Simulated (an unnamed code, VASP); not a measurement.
**Two plane-wave programs on ZnSe**

The input INCAR:

```
PREC = Accurate
ENCUT = 400
EDIFF = 1E-6
ISMEAR = 0
SIGMA = 0.02
LREAL = F
LASPH = T
NELM = 120
ALGO = Normal
ISIF = 2
LWAVE = F
LCHARG = F
LDIPOL = T
IDIPOL = 3
DIPOL = 0.5 0.5 0.500
GGA = PE
IVDW = 12
NBANDS = 16
GGA_COMPAT = F
NELMDL = -8
```

KPOINTS

```
Automatic mesh
0
Gamma
  9 9 1
```

Contents of POSCAR:

```
ZnSe
1.0
    4.2030000000      0.0000000000      0.0000000000
   -2.1015000000      3.6399047721      0.0000000000
    0.0000000000      0.0000000000     28.0000000000
Zn Se
1 1
Direct
    0.3333333333      0.6666666667      0.5000000000
    0.6666666667      0.3333333333      0.5000000000
```

Input for the unnamed code:

```yaml
crystal:
  lattice:
    - [4.203, 0.0, 0.0]
    - [-2.1015, 3.6399047721, 0.0]
    - [0.0, 0.0, 28.0]
  atoms:
    - { symbol: Zn, position: [0.3333333333, 0.6666666667, 0.5] }
    - { symbol: Se, position: [0.6666666667, 0.3333333333, 0.5] }
  periodic: [true, true, false]
basis:
  ecutwfc: 420
kpoints:
  mp_grid: { grid: [9, 9, 1] }
hamiltonian:
  xc: pbe
  dispersion: d3bj
scf:
  occupations: { method: gaussian, width: 0.02 }
output:
  forces: true
  stress: true
  eigenvalues: true
```

Alike in both runs: task single point; functional PBE; dispersion D3(BJ); k mesh 9 × 9 × 1; occupations gaussian, width 0.02 eV; no spin polarisation.

|  | VASP | unnamed code |
| --- | --- | --- |
| version | VASP 6.6.1 | unnamed code |
| potentials or method | VASP PAW PBE potentials, release 64 (Zn, Se), cutoff 400 eV | scalar-relativistic, plane waves, PAW |
| valence electrons in the cell | 18 | 28 |

```tsv
	VASP	unnamed code	unnamed code less VASP
gap on the k mesh at the Fermi level (eV)	1.28	1.28	+0.001
least direct gap on the mesh (eV)	1.48	1.49	+0.002
```

VASP's potentials hold 18 valence electrons a cell and the unnamed code's 28, so a difference there can come from the potentials and not from the codes.

Cost of the runs:

|  | unnamed code | VASP |
| --- | --- | --- |
| wall time | 10 s | not given |
| run on | 1 thread | 1 core |
| processor | Arm Neoverse V1 | Intel Xeon 8259CL |
| launch command | `dft run input.yaml --threads 1 --pin off --max-ram 3072MiB --backend cpu --events-out ev --progress --plain --runs-dir out` | `mpirun -np 1 vasp_std > vasp.out` |

Each run was timed once on a host shared with other jobs, which can slow it. A time includes anything else that the run computed. The unnamed code was a development build.
